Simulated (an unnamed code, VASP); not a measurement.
## Ca2AlO: VASP beside the unnamed code

```
Ca Al O
1.0
     3.87376    0.00000    0.00000
     0.00000    3.87376    0.00000
     0.00000    0.00000    5.42437
Ca Al O
2 1 1
Direct
  0.00000 0.50000 0.22494
  0.50000 0.00000 0.77506
  0.00000 0.00000 0.00000
  0.50000 0.50000 0.50000
```

Change from the starting cell: species swapped into the ZnSnAs2 type (P-4m2, No. 115).

Alike in both runs: task relaxation of cell and atoms; functional PBE; k mesh 4 × 4 × 4; occupations gaussian, width 0.1 eV; no spin polarisation.

|  | VASP | unnamed code |
| --- | --- | --- |
| version | VASP 6.6.1 | unnamed code |
| potentials or method | VASP PAW PBE potentials, release 64 (Ca_sv, Al, O), cutoff 600 eV | scalar-relativistic, plane waves, PAW |
| valence electrons in the cell | 29 | 29 |

VASP gave:

```
gap on the k mesh at the Fermi level, each at its own relaxed structure (eV) : none
relaxed volume (Å³/atom)                                                     : 25.13
relaxed length of the cell vector where the two differ most in proportion (Å)              : 7.832
```

**Question.** Which values does the unnamed code return?

**Answer.** gap on the k mesh at the Fermi level, each at its own relaxed structure (eV): none; relaxed volume (Å³/atom): 25.26; relaxed length of the cell vector where the two differ most in proportion (Å): 8.140.

A gap of «none» marks a metal or a gap that the smearing closes.

The k mesh is coarse, so the values compare programs but aren't converged. Noted on VASP's run: the volume moved by over 15 %.

Run times:

- unnamed code: 117 s of wall time on 1 thread of an Intel Xeon at 2.5 GHz (Skylake/Cascade Lake), started by `dft run input.yaml --threads 1 --pin off --max-ram 2560MiB --backend cpu --events-out ev --progress --plain --runs-dir out`.

Each run was timed once on a shared host, so it is rough. The unnamed code's time covers its whole relaxation, of 20 steps. The unnamed code was a development build. These times show the scale of the cost.
